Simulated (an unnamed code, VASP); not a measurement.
**Rb3Ba in VASP and in the unnamed code**

```xyz
4
Lattice="-3.3715 3.3715 7.3713 3.3715 -3.3715 7.3713 3.3715 3.3715 -7.3713" Properties=species:S:1:pos:R:3 pbc="T T T"
Ba    0.0000    0.0000    0.0000
Rb    0.0000    0.0000    7.3713
Rb    3.3715    0.0000    3.6857
Rb    0.0000    3.3715    3.6857
```

Alike in both runs: task relaxation of cell and atoms; functional RPBE; k mesh 6 × 6 × 6; occupations fermi-dirac, width 0.05 eV; no spin polarisation.

|  | VASP | unnamed code |
| --- | --- | --- |
| version | VASP 6.6.1 | unnamed code |
| potentials or method | VASP PAW PBE potentials, release 64 (Ba_sv, Rb_sv) | unnamed-code PAW |
| plane-wave cutoff (eV) | 600 | 420 |
| valence electrons in the cell | 37 | 37 |

|  | VASP | unnamed code | unnamed code less VASP |
| --- | --- | --- | --- |
| gap on the k mesh at the Fermi level, each at its own relaxed structure (eV) | none | none | - |
| relaxed volume (Å³/atom) | 91.85 | 91.96 | +0.108 |
| relaxed length of the cell vector where the two differ most in proportion (Å) | 9.014 | 9.010 | -0.0041 |

VASP's potentials were made for PBE, not for RPBE. A gap of «none» marks a metal or a gap that the smearing closes.

Neither program's run includes spin-orbit coupling. Noted on the unnamed code's run: the plane-wave basis is chosen anew once the cell has moved, so the energies of steps on either side of that aren't comparable.

How long it took:

|  | VASP | unnamed code |
| --- | --- | --- |
| wall time | not given | 43 s |
| run on | 1 core | 2 threads |
| processor | Intel Xeon 6975P-C (Granite Rapids) | Arm Neoverse V1 |
| launch command | `mpirun -np 1 vasp_std > vasp.out` | `dft run input.yaml --threads 2 --pin off --max-ram 5632MiB --backend cpu --events-out ev --progress --plain --runs-dir out` |

Each run was timed once on a host shared with other jobs, which can slow it. The unnamed code's time covers its whole relaxation, of 5 steps. The unnamed code was a development build. These times show the scale of the cost.
